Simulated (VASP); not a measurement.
A run of VASP 6.6.1:

POSCAR

```
MgIn2N2
1.0
    1.6526086360      0.9541340409      7.6934971924
   -1.6526086360      0.9541340409      7.6934971924
    0.0000000000     -1.9082680818      7.6934971924
Mg In N
1 2 2
Direct
    0.0000000000      0.0000000000      0.0000000000
    0.4391451762      0.4391451762      0.4391451762
    0.5608548238      0.5608548238      0.5608548238
    0.2768625334      0.2768625334      0.2768625334
    0.7231374666      0.7231374666      0.7231374666
```

The input INCAR.step1:

```
SYSTEM = MgIn2N2
ALGO = Normal
EDIFF = 1E-4
ENCUT = 520
GGA = PE
ISMEAR = 0
LASPH = .TRUE.
LCHARG = .FALSE.
LREAL = .FALSE.
LWAVE = .TRUE.
NBANDS = 27
NELM = 80
PREC = Accurate
SIGMA = 0.01
```

The input INCAR.step2:

```
SYSTEM = MgIn2N2
ALGO = Normal
EDIFF = 1E-6
ENCUT = 520
ISIF = 2
ISMEAR = 0
ISTART = 1
LASPH = .TRUE.
LCHARG = .FALSE.
LMIXTAU = .TRUE.
LREAL = .FALSE.
LWAVE = .FALSE.
METAGGA = R2SCAN
NBANDS = 27
NELM = 80
PREC = Accurate
SIGMA = 0.01
```

The input KPOINTS:

```
k-points
0
G
  10 10 10
  0 0 0
```

Potentials or basis: VASP PAW PBE potentials, release 64 (Mg, In_d, N).

Command:

```sh
$ cat potpaw_PBE.64/Mg/POTCAR potpaw_PBE.64/In_d/POTCAR potpaw_PBE.64/N/POTCAR > POTCAR
$ cp INCAR.step1 INCAR
$ mpirun -np 1 vasp_std > vasp.out
$ cp INCAR.step2 INCAR
$ mpirun -np 1 vasp_std > vasp.out
```

Hardware: 1 thread of Intel(R) Xeon(R) 6975P-C (Granite Rapids), with other jobs on the host.

Estimate the wall time of this run.

Wall time 55 min on 1 thread of Intel(R) Xeon(R) 6975P-C (Granite Rapids), with other jobs on the host, peak memory 0.68 GiB. Counts: k points 116.
